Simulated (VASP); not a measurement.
# Sb (R-3m) in VASP: single point with PBE

Aim: the single point of Sb with PBE.

Program: VASP 6.6.1. These are calculated values, not measurements. Logs are shortened: lines on timing, memory, paths and dates and some standing lists are left out, and cuts for length are marked.

## (1) The cell of the first run

The structure is trigonal, space group R-3m (No. 166). The conventional cell has a = 4.376 Å, b = 4.376 Å, c = 11.518 Å, α = 90.00°, β = 90.00°, γ = 120.00°. Sb (site symmetry 3m) has 6 Sb at 2.95 to 3.43 Å within 3.9 Å.

## (2) Single point, PBE

Contents of POSCAR:

```
Sb
1.0
    2.1882108619      1.2633641302      3.8393205373
   -2.1882108619      1.2633641302      3.8393205373
    0.0000000000     -2.5267282603      3.8393205373
Sb
2
Direct
    0.2327863852      0.2327863852      0.2327863852
    0.7672136148      0.7672136148      0.7672136148
```

Contents of INCAR.step1:

```
ALGO     = Normal         # electronic algorithm
EDIFF    = 1E-6           # SCF threshold, eV
ENCUT    = 400            # plane-wave cutoff, eV
GGA      = PE             # functional
GGA_COMPAT= False        
ISIF     = 2              # what is computed and relaxed
ISMEAR   = 0              # smearing method
LASPH    = True           # aspherical terms in the spheres
LCHARG   = True           # write CHGCAR
LORBIT   = 11             # projections on sites
LREAL    = False          # projectors in reciprocal space
LWAVE    = False          # write WAVECAR
NBANDS   = 12             # bands
NEDOS    = 2001           # points of the DOS
NELM     = 120            # most SCF steps
PREC     = Accurate       # precision mode
SIGMA    = 0.05           # smearing width, eV
```

Contents of KPOINTS.step1:

```
k-points
0
Gamma
  12 12 12
```

Contents of INCAR.step2:

```
ALGO     = Normal         # electronic algorithm
EDIFF    = 1E-6           # SCF threshold, eV
ENCUT    = 400            # plane-wave cutoff, eV
GGA      = PE             # functional
GGA_COMPAT= False        
ICHARG   = 11             # starting density
ISIF     = 2              # what is computed and relaxed
ISMEAR   = -5             # smearing method
LASPH    = True           # aspherical terms in the spheres
LCHARG   = False          # write CHGCAR
LORBIT   = 11             # projections on sites
LREAL    = False          # projectors in reciprocal space
LWAVE    = False          # write WAVECAR
NEDOS    = 1001           # points of the DOS
NELM     = 120            # most SCF steps
PREC     = Accurate       # precision mode
SIGMA    = 0.05           # smearing width, eV
```

Contents of KPOINTS.step2:

```
k-points
0
Gamma
  18 18 18
```

Potentials or basis: VASP PAW PBE potentials, release 64 (Sb).

Command:

```
> cat potpaw_PBE.64/Sb/POTCAR > POTCAR
> cp INCAR.step1 INCAR
> cp KPOINTS.step1 KPOINTS
> mpirun -np 1 vasp_std > vasp.out
> cp INCAR.step2 INCAR
> cp KPOINTS.step2 KPOINTS
> mpirun -np 1 vasp_std > vasp.out
```

OUTCAR:

```text
EDIFF = 1E-6
   ENCUT = 400
   GGA = PE
   ICHARG = 11
   ISIF = 2
   ISMEAR = -5
   LASPH = True
   LORBIT = 11
   LREAL = False
   NELM = 120
   PREC = Accurate

 ion  position               nearest neighbor table
   1  0.233  0.233  0.233-   2 2.95   2 2.95   2 2.95   2 3.43   2 3.43   2 3.43
   2  0.767  0.767  0.767-   1 2.95   1 2.95   1 2.95   1 3.43   1 3.43   1 3.43

  LATTYP: Found a trigonal (rhomboedric) cell.
 ALAT       =     4.5961655638
 COS(alpha) =     0.5466673432

  Lattice vectors:

 A1 = (   2.1882108619,   1.2633641302,   3.8393205373)
 A2 = (  -2.1882108619,   1.2633641302,   3.8393205373)
 A3 = (   0.0000000000,  -2.5267282603,   3.8393205373)

Analysis of symmetry for initial positions (statically):
=====================================================================
 Subroutine PRICEL returns:
 Original cell was already a primitive cell.

 Routine SETGRP: Setting up the symmetry group for a
 trigonal (rhombohedral) supercell.

 Subroutine GETGRP returns: Found 12 space group operations
 (whereof 12 operations were pure point group operations)
 out of a pool of 12 trial point group operations.

The static configuration has the point symmetry D_3d.

Analysis of symmetry for dynamics (positions and initial velocities):
=====================================================================
 Subroutine PRICEL returns:
 Original cell was already a primitive cell.

 Routine SETGRP: Setting up the symmetry group for a
 trigonal (rhombohedral) supercell.

 Subroutine GETGRP returns: Found 12 space group operations
 (whereof 12 operations were pure point group operations)
 out of a pool of 12 trial point group operations.

The dynamic configuration has the point symmetry D_3d.

 Subroutine INISYM returns: Found 12 space group operations
 (whereof 12 operations are pure point group operations),
 and found     1 'primitive' translations

----------------------------------------------------------------------------------------

                                     Primitive cell

  volume of cell :      63.6830

  direct lattice vectors                    reciprocal lattice vectors
     2.188210862  1.263364130  3.839320537     0.228497175  0.131922905  0.086820918
    -2.188210862  1.263364130  3.839320537    -0.228497175  0.131922905  0.086820918
     0.000000000 -2.526728260  3.839320537     0.000000000 -0.263845811  0.086820918

  length of vectors
     4.596165564  4.596165564  4.596165564     0.277763359  0.277763359  0.277763359

  position of ions in fractional coordinates (direct lattice)
     0.232786385  0.232786385  0.232786385
     0.767213615  0.767213615  0.767213615

  ion indices of the primitive-cell ions
   primitive index   ion index
                 1           1
                 2           2

----------------------------------------------------------------------------------------

 KPOINTS: k-points

Automatic generation of k-mesh.
 Grid dimensions read from file:
 generate k-points for:   18   18   18

 Generating k-lattice:

  Cartesian coordinates                     Fractional coordinates (reciprocal lattice)
     0.012694287  0.007329050  0.004823384     0.055555556  0.000000000  0.000000000
    -0.012694287  0.007329050  0.004823384     0.000000000  0.055555556  0.000000000
     0.000000000 -0.014658101  0.004823384     0.000000000  0.000000000  0.055555556

  Length of vectors
     0.015431298  0.015431298  0.015431298

  Shift w.r.t. Gamma in fractional coordinates (k-lattice)
     0.000000000  0.000000000  0.000000000

 TETIRR: Found   2916 inequivalent tetrahedra from    34992

 Subroutine IBZKPT returns following result:
 ===========================================

 Found    580 irreducible k-points:

 Following reciprocal coordinates:
            Coordinates               Weight
  0.000000  0.000000  0.000000      1.000000
  0.055556  0.000000  0.000000      6.000000
  0.111111  0.000000  0.000000      6.000000
  0.166667  0.000000  0.000000      6.000000
  0.222222  0.000000  0.000000      6.000000
  0.277778  0.000000  0.000000      6.000000
[... 16 lines left out ...]
 -0.277778  0.055556  0.000000     12.000000
 -0.222222  0.055556  0.000000     12.000000
 [... further k-points ...]
   k-points           NKPTS =    580   k-points in BZ     NKDIM =    580   number of bands    NBANDS=      9
   number of dos      NEDOS =   1001   number of ions     NIONS =      2
   total plane-waves  NPLWV =  27000
   dimension x,y,z NGX =    30 NGY =   30 NGZ =   30
   dimension x,y,z NGXF=    60 NGYF=   60 NGZF=   60
   ions per type =               2
   NGX,Y,Z   is equivalent  to a cutoff of  10.85, 10.85, 10.85 a.u.
   NGXF,Y,Z  is equivalent  to a cutoff of  21.70, 21.70, 21.70 a.u.
 SYSTEM =  unknown system
   PREC   = accura    normal or accurate (medium, high low for compatibility)
   ISTART =      0    job   : 0-new  1-cont  2-samecut
   ICHARG =     11    charge: 1-file 2-atom 10-const
   ISPIN  =      1    spin polarized calculation?
   LNONCOLLINEAR =      F non collinear calculations
   LSORBIT =      F    spin-orbit coupling
   LASPH  =      T    aspherical Exc in radial PAW
   ENCUT  =  400.0 eV  29.40 Ry    5.42 a.u.   7.50  7.50  7.50*2*pi/ulx,y,z
   NELM   =    120;   NELMIN=  2; NELMDL=  0     # of ELM steps
   EDIFF  = 0.1E-05   stopping-criterion for ELM
   LREAL  =      F    real-space projection
   EDIFFG = 0.1E-04   stopping-criterion for IOM
   NSW    =      0    number of steps for IOM
   IBRION =     -1    ionic relax: 0-MD 1-quasi-New 2-CG
   NFREE  =      0    steps in history (QN), initial steepest desc. (CG)
   ISIF   =      2    stress and relaxation
   ISYM   =      2    0-nonsym 1-usesym 2-fastsym
   POTIM  = 0.5000    time-step for ionic-motion
   TEBEG  =    0.0;   TEEND  =   0.0 temperature during run
   PSTRESS=    0.0 pullay stress
   NELECT =      10.0000    total number of electrons
   NUPDOWN=      -1.0000    fix difference up-down
   EMIN   =  10.00;   EMAX   =-10.00  energy-range for DOS
   EFERMI =   0.00;   METHOD = LEGACY
   ISMEAR =    -5;   SIGMA  =   0.05  broadening in eV -4-tet -1-fermi 0-gaus
   EFERMI_NEDOS =   21; number of points for ismear=-14 and -15
   IALGO  =     38    algorithm
   IMIX   =      4    mixing-type and parameters
     AMIX     =   0.40;   BMIX     =  1.00
     AMIX_MAG =   1.60;   BMIX_MAG =  1.00
  volume/ion in A,a.u.               =      31.84       214.88
  Fermi-wavevector in a.u.,A,eV,Ry     =   0.883216  1.669037 10.613510  0.780071
  Thomas-Fermi vector in A             =   2.003952
   LORBIT       =     11    0 simple, 1 ext, 2 COOP (PROOUT), +10 PAW based schemes
   GGA     = PE    functional components
   LHFCALC =     F    Hartree Fock is set to
   AEXX    =    0.0000 exact exchange contribution
   IVDW    =     0    specifies the selected vdW correction
   LEPSILON=     F    determine dielectric tensor
   LRPA    =     F    only Hartree local field effects (RPA)
 non-spin polarized calculation
 Fermi weights with tetrahedron method with Bloechl corrections
  energy-cutoff  :      400.00
  volume of cell :       63.68
 maximum number of plane-waves:      1173
 NGX is ok and might be reduce to    30

 number of electron       9.9999999 magnetization

 Free energy of the ion-electron system (eV)
  ---------------------------------------------------
  ext. energy  EPLUGINS =         0.00000000
  ---------------------------------------------------
  free energy    TOTEN  =        -8.27173937 eV

  energy without entropy =       -8.27173937  energy(sigma->0) =       -8.27173937

 E-fermi :   6.5922     XC(G=0):  -9.3007

 val. band max:        6.6556462533   @ k =   0.3889   0.1111   0.1111
 cond. band min:       6.5271181322   @ k =   0.4444   0.0556   0.0556
 fundamental gap:     -0.1285281211
 Fermi energy:         6.5922134918

 k-point     1 :       0.0000    0.0000    0.0000
  band No.  band energies     occupation
      1      -5.6984      2.00000
      2       1.5807      2.00000
      3       4.6961      2.00000
      4       4.9399      2.00000
      5       4.9399      2.00000
      6       8.6037      0.00000
      7       9.2264      0.00000
      8       9.2264      0.00000
      9      11.8125      0.00000

 k-point     2 :       0.0556    0.0000    0.0000
  band No.  band energies     occupation
      1      -5.6661      2.00000
      2       1.4475      2.00000
      3       4.7148      2.00000
      4       4.9305      2.00000
      5       4.9746      2.00000
      6       8.6015      0.00000
      7       9.1306      0.00000
      8       9.1539      0.00000
      9      11.6253      0.00000

 k-point     3 :       0.1111    0.0000    0.0000
  band No.  band energies     occupation
      1      -5.5693      2.00000
      2       1.0870      2.00000
      3       4.7313      2.00000
      4       4.9050      2.00000
      5       5.0916      2.00000
      6       8.5471      0.00000
      7       8.8848      0.00000
      8       8.9465      0.00000
      9      11.3320      0.00000

 k-point     4 :       0.1667    0.0000    0.0000
  band No.  band energies     occupation
      1      -5.4087      2.00000
      2       0.5763      2.00000
      3       4.7283      2.00000
      4       4.8699      2.00000
      5       5.2627      2.00000
      6       8.3459      0.00000
      7       8.5695      0.00000
      8       8.6429      0.00000
      9      11.2500      0.00000
[... 205 lines left out ...]
 k-point    22 :      -0.3333    0.0556   -0.0000
  band No.  band energies     occupation
      1      -4.3971      2.00000
      2      -1.5070      2.00000
      3       4.3487      2.00000
      4       5.0276      2.00000
      5       5.7881      2.00000
      6       6.9886      0.00000
      7       7.1457      0.00000
      8       8.2607      0.00000
      9      12.1831      0.00000

 k-point    23 :      -0.2778    0.0556    0.0000
  band No.  band energies     occupation
      1      -4.7567      2.00000
      2      -0.8864      2.00000
      3       4.3601      2.00000
      4       5.0460      2.00000
      5       5.6660      2.00000
      6       7.2679      0.00000
      7       7.4227      0.00000
      8       8.5385      0.00000
      9      11.6944      0.00000

 k-point    24 :      -0.2222    0.0556    0.0000
  band No.  band energies     occupation
      1      -5.0614      2.00000
      2      -0.2632      2.00000
      3       4.4012      2.00000
      4       5.0364      2.00000
      5       5.5267      2.00000
      6       7.6217      0.00000
      7       7.7693      0.00000
      8       8.8083      0.00000
      9      11.3298      0.00000

 [... further k-points ...]
[... 5 lines left out ...]
  --------------------------------------------------------------------------------------
  -------------------------------------------------------------------------------------
  Total        0.0332735      0.0332735      0.0223431      0.0000000      0.0000000      0.0000000
  in kB        0.8371154      0.8371154      0.5621224      0.0000000      0.0000000      0.0000000
  external PRESSURE =       0.7454511 kB  Pullay stress =       0.0000000 kB

 VOLUME and BASIS-vectors are now :
 -----------------------------------------------------------------------------
  energy-cutoff  :      400.00
  volume of cell :       63.68
      direct lattice vectors                 reciprocal lattice vectors
     2.188210862  1.263364130  3.839320537     0.228497175  0.131922905  0.086820918
    -2.188210862  1.263364130  3.839320537    -0.228497175  0.131922905  0.086820918
     0.000000000 -2.526728260  3.839320537     0.000000000 -0.263845811  0.086820918

 POSITION                                       TOTAL-FORCE (eV/Angst)
 -----------------------------------------------------------------------------------
      0.00000      0.00000      2.68122         0.000000      0.000000      0.039229
      0.00000      0.00000      8.83674         0.000000     -0.000000     -0.039229
 -----------------------------------------------------------------------------------
    total drift:                               -0.000000     -0.000000     -0.000000

  FREE ENERGIE OF THE ION-ELECTRON SYSTEM (eV)
  ---------------------------------------------------
  free  energy   TOTEN  =        -8.2717393727 eV

  energy  without entropy=       -8.2717393727  energy(sigma->0) =       -8.27173937

 total charge

# of ion       s       p       d       tot
------------------------------------------
    1        1.216   1.131   0.031   2.378
    2        1.216   1.131   0.031   2.378
--------------------------------------------------
tot          2.433   2.262   0.062   4.756
```

Wall time 6.9 min (1 thread of Intel Xeon 8481C, shared host); peak memory 0.33 GiB.

Results:

* Valence electrons inside the program's atomic spheres: Sb 2.38

Caveat: spin-orbit coupling is left out, which moves the levels of the heavy elements.
